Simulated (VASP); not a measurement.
# GaBiSe4 (F-43m) in VASP: a series of runs

Runs on GaBiSe4. Level: PBE. Tasks: relaxation of cell and atoms, single point.

Everything below comes from runs of VASP 6.6.1. Logs are shortened: lines on timing, memory, paths and dates and some standing lists are left out, and cuts for length are marked.

## (1) The cell of the first run

It takes space group F-43m (No. 216, cubic). Conventional cell: a = 8.543 Å, b = 8.543 Å, c = 8.543 Å, α = 90.00°, β = 90.00°, γ = 90.00°. Within 4.6 Å of Ga (site symmetry -43m) lie 12 Se at 3.49 Å and 4 Bi at 3.70 Å. Within 4.8 Å of Bi (site symmetry -43m) lie 12 Se at 3.64 Å and 4 Ga at 3.70 Å. Within 3.0 Å of Se (site symmetry 3m) lie 3 Se at 2.30 Å.

The cell was generated, and may not be a known phase.

## (2) Relaxation of cell and atoms, PBE

Contents of INCAR:

```
PREC = Accurate
ENCUT = 500
EDIFF = 1E-7
ISMEAR = 0
SIGMA = 0.15
LREAL = F
LASPH = T
NELM = 120
ALGO = Normal
ISIF = 3
LWAVE = F
LCHARG = F
GGA = PE
IBRION = 2
NSW = 36
EDIFFG = -0.08
GGA_COMPAT = F
NELMIN = 4
```

Contents of KPOINTS:

```
Automatic mesh
0
Gamma
  3 3 3
```

Contents of POSCAR:

```
GaBiSe4
1.0
    0.0000000000      4.2716664900      4.2716664900
    4.2716664900      0.0000000000      4.2716664900
    4.2716664900      4.2716664900      0.0000000000
Ga Bi Se
1 1 4
Direct
    0.7500000000      0.7500000000      0.7500000000
    0.5000000000      0.5000000000      0.5000000000
    0.0953826200      0.0953826200      0.0953826200
    0.0953826200      0.0953826200      0.7138521400
    0.0953826200      0.7138521400      0.0953826200
    0.7138521400      0.0953826200      0.0953826200
```

Potentials or basis: VASP PAW PBE potentials, release 64 (Ga_d, Bi_d, Se).

Command:

```console
$ cat potpaw_PBE.64/Ga_d/POTCAR potpaw_PBE.64/Bi_d/POTCAR potpaw_PBE.64/Se/POTCAR > POTCAR
$ mpirun -np 1 vasp_std > vasp.out
```

OUTCAR:

```text
PREC = Accurate
   ENCUT = 500
   EDIFF = 1E-7
   ISMEAR = 0
   LREAL = F
   LASPH = T
   NELM = 120
   ISIF = 3
   GGA = PE
   IBRION = 2
   NSW = 36
   EDIFFG = -0.08
   NELMIN = 4

 ion  position               nearest neighbor table
   1  0.750  0.750  0.750-
   2  0.500  0.500  0.500-
   3  0.095  0.095  0.095-   4 2.30   5 2.30   6 2.30
   4  0.095  0.095  0.714-   3 2.30   5 2.30   6 2.30
   5  0.095  0.714  0.095-   3 2.30   4 2.30   6 2.30
   6  0.714  0.095  0.095-   3 2.30   4 2.30   5 2.30

  LATTYP: Found a face centered cubic cell.
 ALAT       =     8.5433329800

  Lattice vectors:

 A1 = (   0.0000000000,   4.2716664900,   4.2716664900)
 A2 = (   4.2716664900,   0.0000000000,   4.2716664900)
 A3 = (   4.2716664900,   4.2716664900,   0.0000000000)

Analysis of symmetry for initial positions (statically):
=====================================================================
 Subroutine PRICEL returns:
 Original cell was already a primitive cell.

 Routine SETGRP: Setting up the symmetry group for a
 face centered cubic supercell.

 Subroutine GETGRP returns: Found 24 space group operations
 (whereof 24 operations were pure point group operations)
 out of a pool of 48 trial point group operations.

The static configuration has the point symmetry T_d .

Analysis of symmetry for dynamics (positions and initial velocities):
=====================================================================
 Subroutine PRICEL returns:
 Original cell was already a primitive cell.

 Routine SETGRP: Setting up the symmetry group for a
 face centered cubic supercell.

 Subroutine GETGRP returns: Found 24 space group operations
 (whereof 24 operations were pure point group operations)
 out of a pool of 48 trial point group operations.

The dynamic configuration has the point symmetry T_d .

 Subroutine INISYM returns: Found 24 space group operations
 (whereof 24 operations are pure point group operations),
 and found     1 'primitive' translations

----------------------------------------------------------------------------------------

                                     Primitive cell

  volume of cell :     155.8913

  direct lattice vectors                    reciprocal lattice vectors
     0.000000000  4.271666490  4.271666490    -0.117050336  0.117050336  0.117050336
     4.271666490  0.000000000  4.271666490     0.117050336 -0.117050336  0.117050336
     4.271666490  4.271666490  0.000000000     0.117050336  0.117050336 -0.117050336

  length of vectors
     6.041048684  6.041048684  6.041048684     0.202737130  0.202737130  0.202737130

  position of ions in fractional coordinates (direct lattice)
     0.750000000  0.750000000  0.750000000
     0.500000000  0.500000000  0.500000000
     0.095382620  0.095382620  0.095382620
     0.095382620  0.095382620  0.713852140
     0.095382620  0.713852140  0.095382620
     0.713852140  0.095382620  0.095382620

  ion indices of the primitive-cell ions
   primitive index   ion index
                 1           1
                 2           2
                 3           3
                 4           4
                 5           5
                 6           6

----------------------------------------------------------------------------------------

 KPOINTS: Automatic mesh

Automatic generation of k-mesh.
 Grid dimensions read from file:
 generate k-points for:    3    3    3

 Generating k-lattice:

  Cartesian coordinates                     Fractional coordinates (reciprocal lattice)
    -0.039016779  0.039016779  0.039016779     0.333333333  0.000000000  0.000000000
     0.039016779 -0.039016779  0.039016779     0.000000000  0.333333333  0.000000000
     0.039016779  0.039016779 -0.039016779     0.000000000  0.000000000  0.333333333

  Length of vectors
     0.067579043  0.067579043  0.067579043

  Shift w.r.t. Gamma in fractional coordinates (k-lattice)
     0.000000000  0.000000000  0.000000000

 Subroutine IBZKPT returns following result:
 ===========================================

 Found      4 irreducible k-points:

 Following reciprocal coordinates:
            Coordinates               Weight
  0.000000  0.000000  0.000000      1.000000
  0.333333  0.000000  0.000000      8.000000
  0.333333  0.333333  0.000000      6.000000
 -0.333333  0.333333  0.000000     12.000000
   k-points           NKPTS =      4   k-points in BZ     NKDIM =      4   number of bands    NBANDS=     31
   number of dos      NEDOS =    301   number of ions     NIONS =      6
   total plane-waves  NPLWV = 110592
   dimension x,y,z NGX =    48 NGY =   48 NGZ =   48
   dimension x,y,z NGXF=    96 NGYF=   96 NGZF=   96
   ions per type =               1   1   4
   NGX,Y,Z   is equivalent  to a cutoff of  13.21, 13.21, 13.21 a.u.
   NGXF,Y,Z  is equivalent  to a cutoff of  26.42, 26.42, 26.42 a.u.
 SYSTEM =  unknown system
   PREC   = accura    normal or accurate (medium, high low for compatibility)
   ISTART =      0    job   : 0-new  1-cont  2-samecut
   ICHARG =      2    charge: 1-file 2-atom 10-const
   ISPIN  =      1    spin polarized calculation?
   LNONCOLLINEAR =      F non collinear calculations
   LSORBIT =      F    spin-orbit coupling
   LASPH  =      T    aspherical Exc in radial PAW
   ENCUT  =  500.0 eV  36.75 Ry    6.06 a.u.  11.01 11.01 11.01*2*pi/ulx,y,z
   NELM   =    120;   NELMIN=  4; NELMDL= -5     # of ELM steps
   EDIFF  = 0.1E-06   stopping-criterion for ELM
   LREAL  =      F    real-space projection
   EDIFFG = -.8E-01   stopping-criterion for IOM
   NSW    =     36    number of steps for IOM
   IBRION =      2    ionic relax: 0-MD 1-quasi-New 2-CG
   NFREE  =      1    steps in history (QN), initial steepest desc. (CG)
   ISIF   =      3    stress and relaxation
   ISYM   =      2    0-nonsym 1-usesym 2-fastsym
   POTIM  = 0.5000    time-step for ionic-motion
   TEBEG  =    0.0;   TEEND  =   0.0 temperature during run
   PSTRESS=    0.0 pullay stress
   NELECT =      52.0000    total number of electrons
   NUPDOWN=      -1.0000    fix difference up-down
   EMIN   =  10.00;   EMAX   =-10.00  energy-range for DOS
   EFERMI =   0.00;   METHOD = LEGACY
   ISMEAR =     0;   SIGMA  =   0.15  broadening in eV -4-tet -1-fermi 0-gaus
   EFERMI_NEDOS =   21; number of points for ismear=-14 and -15
   IALGO  =     38    algorithm
   IMIX   =      4    mixing-type and parameters
     AMIX     =   0.40;   BMIX     =  1.00
     AMIX_MAG =   1.60;   BMIX_MAG =  1.00
  volume/ion in A,a.u.               =      25.98       175.33
  Fermi-wavevector in a.u.,A,eV,Ry     =   1.135364  2.145528 17.538622  1.289052
  Thomas-Fermi vector in A             =   2.272069
   LORBIT       =      0    0 simple, 1 ext, 2 COOP (PROOUT), +10 PAW based schemes
   GGA     = PE    functional components
   LHFCALC =     F    Hartree Fock is set to
   AEXX    =    0.0000 exact exchange contribution
   IVDW    =     0    specifies the selected vdW correction
   LEPSILON=     F    determine dielectric tensor
   LRPA    =     F    only Hartree local field effects (RPA)
 conjugate gradient relaxation of ions
 non-spin polarized calculation
 Gauss-broadening in eV      SIGMA  =   0.15
  energy-cutoff  :      500.00
  volume of cell :      155.89
 maximum number of plane-waves:      3980
 NGX is ok and might be reduce to    48

--------------------------------------- Ionic step        1  -------------------------------------------

 number of electron      52.0000011 magnetization

 Free energy of the ion-electron system (eV)
  ---------------------------------------------------
  ext. energy  EPLUGINS =         0.00000000
  ---------------------------------------------------
  free energy    TOTEN  =       -13.98950352 eV

  energy without entropy =      -13.91656944  energy(sigma->0) =      -13.95303648

------------------------ aborting loop because EDIFF is reached ----------------------------------------

  FORCE on cell =-STRESS in cart. coord.  units (eV):
  Direction    XX          YY          ZZ          XY          YZ          ZX
  --------------------------------------------------------------------------------------
  -------------------------------------------------------------------------------------
  Total       12.3167005     12.3167005     12.3167005     -0.0000000      0.0000000     -0.0000000
  in kB      126.5852066    126.5852066    126.5852066     -0.0000000      0.0000000     -0.0000000
  external PRESSURE =     126.5852066 kB  Pullay stress =       0.0000000 kB
[... 101 lines left out ...]
  FREE ENERGIE OF THE ION-ELECTRON SYSTEM (eV)
  ---------------------------------------------------
  free  energy   TOTEN  =       -17.1720254432 eV

  energy  without entropy=      -17.0965632065  energy(sigma->0) =      -17.13429432

 E-fermi :   4.1893     XC(G=0):  -9.5351

 val. band max:        4.1623595213   @ k =  -0.3333   0.3333   0.0000
 cond. band min:       4.3085903812   @ k =   0.3333   0.0000   0.0000
 fundamental gap:      0.1462308600
 Fermi energy:         4.1893289331

 k-point     1 :       0.0000    0.0000    0.0000
  band No.  band energies     occupation
      1     -19.3701      2.00000
      2     -19.3701      2.00000
      3     -19.3701      2.00000
      4     -19.3697      2.00000
      5     -19.3697      2.00000
      6     -11.0331      2.00000
[... 125 lines left out ...]
     30       5.6436      0.00000
     31       5.7979      0.00000

[... ionic steps 4 to 12 ...]

--------------------------------------- Ionic step       13  -------------------------------------------

 number of electron      51.9999996 magnetization

------------------------ aborting loop because EDIFF is reached ----------------------------------------

  FORCE on cell =-STRESS in cart. coord.  units (eV):
  Direction    XX          YY          ZZ          XY          YZ          ZX
  --------------------------------------------------------------------------------------
  -------------------------------------------------------------------------------------
  Total        1.7722876      1.7722876      1.7722876      0.0000000      0.0000000      0.0000000
  in kB       20.4639242     20.4639242     20.4639242      0.0000000      0.0000000      0.0000000
  external PRESSURE =      20.4639242 kB  Pullay stress =       0.0000000 kB
[... 25 lines left out ...]
  energy  without entropy=      -18.3924153321  energy(sigma->0) =      -18.41081625

--------------------------------------- Ionic step       14  -------------------------------------------

 number of electron      52.0000000 magnetization

 E-fermi :   5.1297     XC(G=0): -10.0025

 val. band max:        5.0684541964   @ k =  -0.3333   0.3333   0.0000
 cond. band min:       5.3468941511   @ k =  -0.3333   0.3333   0.0000
 fundamental gap:      0.2784399547
 Fermi energy:         5.1296569843

 k-point     1 :       0.0000    0.0000    0.0000
  band No.  band energies     occupation
      1     -18.4509      2.00000
      2     -18.4509      2.00000
      3     -18.4509      2.00000
      4     -18.4417      2.00000
      5     -18.4417      2.00000
      6     -10.1558      2.00000
[... 162 lines left out ...]
  energy  without entropy=      -18.4062598846  energy(sigma->0) =      -18.42594911

--------------------------------------- Ionic step       15  -------------------------------------------

 number of electron      51.9999988 magnetization

 Free energy of the ion-electron system (eV)
  ---------------------------------------------------
  ext. energy  EPLUGINS =         0.00000000
  ---------------------------------------------------
  free energy    TOTEN  =       -18.45919877 eV

  energy without entropy =      -18.42105423  energy(sigma->0) =      -18.44012650

 E-fermi :   5.3700     XC(G=0): -10.1116

 val. band max:        5.3072642545   @ k =  -0.3333   0.3333   0.0000
 cond. band min:       5.6000603910   @ k =  -0.3333   0.3333   0.0000
 fundamental gap:      0.2927961364
 Fermi energy:         5.3699927765

 k-point     1 :       0.0000    0.0000    0.0000
  band No.  band energies     occupation
      1     -18.1942      2.00000
      2     -18.1942      2.00000
      3     -18.1942      2.00000
      4     -18.1847      2.00000
      5     -18.1847      2.00000
      6     -10.0835      2.00000
[... 158 lines left out ...]
  FREE ENERGIE OF THE ION-ELECTRON SYSTEM (eV)
  ---------------------------------------------------
  free  energy   TOTEN  =       -18.4591987736 eV

  energy  without entropy=      -18.4210542346  energy(sigma->0) =      -18.44012650

 reached required accuracy - stopping structural energy minimisation
```

It took 8.8 min on 1 thread of Intel Xeon 8481C, shared host; peak memory 0.34 GiB.

Results:

```
Free energy                           : -18.4592 eV
Relaxed volume                        : 23.94 Å³/atom
Relaxed cell                          : a = 5.878 Å, b = 5.878 Å, c = 5.878 Å, α = 60.00°, β = 60.00°, γ = 60.00°
Space group after relaxing (to 0.1 Å) : F-43m (No. 216)
Energy gained by relaxing             : 744.9 meV/atom
Ionic steps                           : 15
Pressure after relaxing               : 0.0 GPa
Largest force after relaxing          : 0.047 eV/Å
Band gap on the k mesh                : zero (bands 26 and 27 overlap by 1.15 eV)
```

Forces in eV/Å, atoms in the order of the input:
```
Ga   0.000  0.000  0.000
Bi   0.000  0.000  0.000
Se   0.027  0.027  0.027
Se  -0.027 -0.027  0.027
Se  -0.027  0.027 -0.027
Se   0.027 -0.027 -0.027
```

The path:
| step | energy change (eV) | largest force (eV/Å) | pressure (GPa) | volume (Å³) |
| --- | --- | --- | --- | --- |
| 1 | 0.0000 | 8.2525 | 12.66 | 155.89 |
| 2 | -2.0653 | 0.0247 | -8.05 | 206.94 |
| 3 | -3.1825 | 0.6883 | -4.73 | 179.36 |
| 4 | -3.1868 | 0.7555 | -4.53 | 178.69 |
| 5 | -3.1886 | 0.8736 | -4.19 | 177.58 |
| 6 | -3.7296 | 1.0172 | -2.92 | 162.19 |
| 7 | -4.1706 | 0.9492 | 3.74 | 135.84 |
| 8 | -4.1820 | 1.0234 | 2.11 | 139.79 |
| 9 | -4.3912 | 0.2958 | 1.62 | 139.24 |
| 10 | -4.4230 | 0.1992 | 1.75 | 139.02 |
| 11 | -4.4241 | 0.2574 | 2.39 | 138.59 |
| 12 | -4.4380 | 0.0947 | 1.91 | 138.85 |
| 13 | -4.4397 | 0.0077 | 2.05 | 138.76 |
| 14 | -4.4561 | 0.0814 | -1.22 | 147.06 |
| 15 | -4.4697 | 0.0475 | 0.00 | 143.62 |

Final structure:
```xyz
6
Lattice="0.0000 4.1565 4.1565 4.1565 0.0000 4.1565 4.1565 4.1565 0.0000" Properties=species:S:1:pos:R:3 pbc="T T T"
Ga    6.2347    6.2347    6.2347
Bi    4.1565    4.1565    4.1565
Se    1.0733    1.0733    1.0733
Se    3.0832    3.0832    1.0733
Se    3.0832    1.0733    3.0832
Se    1.0733    3.0832    3.0832
```

Caveat: the k points lie up to 0.44 Å⁻¹ apart in the final cell, too coarse for converged energies and pressures of a metal; spin-orbit coupling is left out, which moves the levels of the heavy elements; the relaxation stopped at a loose force limit of 0.08 eV/Å, so its end isn't a converged minimum.

(Continued in part 2 of 2.)

The gap in the log of VASP goes by the Fermi energy; the results here count the filled bands.